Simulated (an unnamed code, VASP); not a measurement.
Two plane-wave programs on CaF2

INCAR

```
SYSTEM = CaF2
PREC = Accurate
ENCUT = 600
EDIFF = 1E-6
ISMEAR = 0
SIGMA = 0.05
LREAL = .False.
LASPH = .True.
NELM = 120
ALGO = Normal
ISIF = 2
LWAVE = .False.
LCHARG = .False.
GGA = PS
NBANDS = 19
GGA_COMPAT = .False.
```

File KPOINTS:

```
regular mesh
0
Gamma
  8 8 8
  0 0 0
```

The input POSCAR:

```
CaF2
1.0
    0.0000000000      2.7103819535      2.7374857730
    2.7103819535      0.0000000000      2.7374857730
    2.7103819535      2.7103819535      0.0000000000
Ca F
1 2
Direct
    0.0000000000      0.0000000000      0.0000000000
    0.2500000000      0.2500000000      0.2500000000
    0.7500000000      0.7500000000      0.7500000000
```

Input for the unnamed code:

```yaml
crystal:
  lattice:
    - [0.0, 2.7103819535, 2.737485773]
    - [2.7103819535, 0.0, 2.737485773]
    - [2.7103819535, 2.7103819535, 0.0]
  atoms:
    - { symbol: Ca, position: [0.0, 0.0, 0.0] }
    - { symbol: F, position: [0.25, 0.25, 0.25] }
    - { symbol: F, position: [0.75, 0.75, 0.75] }
basis:
  ecutwfc: 420
kpoints:
  mp_grid: { grid: [8, 8, 8] }
hamiltonian:
  xc: pbesol
scf:
  occupations: { method: gaussian, width: 0.05 }
output:
  forces: true
  stress: true
  eigenvalues: true
  write_density: true
  write_potential: true
  elf: true
  volumetric_format: npy
```

Change from the starting cell: strain +0.0100 x Voigt [0, 0, 1, 0, 0, 0], atoms carried along.

Alike in both runs: task single point; functional PBEsol; k mesh 8 × 8 × 8; occupations gaussian, width 0.05 eV; no spin polarisation.

|  | VASP | unnamed code |
| --- | --- | --- |
| version | VASP 6.6.1 | unnamed code |
| potentials or method | VASP PAW PBE potentials, release 64 (Ca_sv, F), cutoff 600 eV | scalar-relativistic, plane waves, PAW |
| valence electrons in the cell | 24 | 24 |

```tsv
	VASP	unnamed code	unnamed code less VASP
gap on the k mesh at the Fermi level (eV)	7.15	7.17	+0.021
least direct gap on the mesh (eV)	7.40	7.42	+0.020
pressure (GPa)	-0.6	-0.9	-0.24
traceless stress, the component that is largest in VASP (GPa)	-0.78	-0.79	-0.008
```

VASP's potentials were made for PBE, not for PBEsol.

Time and hardware:

- unnamed code: 0.86 s of wall time on 1 thread of an AMD EPYC 9R45 (Zen 5), started by `dft run input.yaml --threads 1 --pin off --max-ram 2560MiB --backend cpu --events-out ev --progress --plain --runs-dir out`.

Each time is that of a single run on a host shared with other jobs, which can slow it. A time includes anything else that the run computed. The unnamed code was a development build. These times show the scale of the cost.
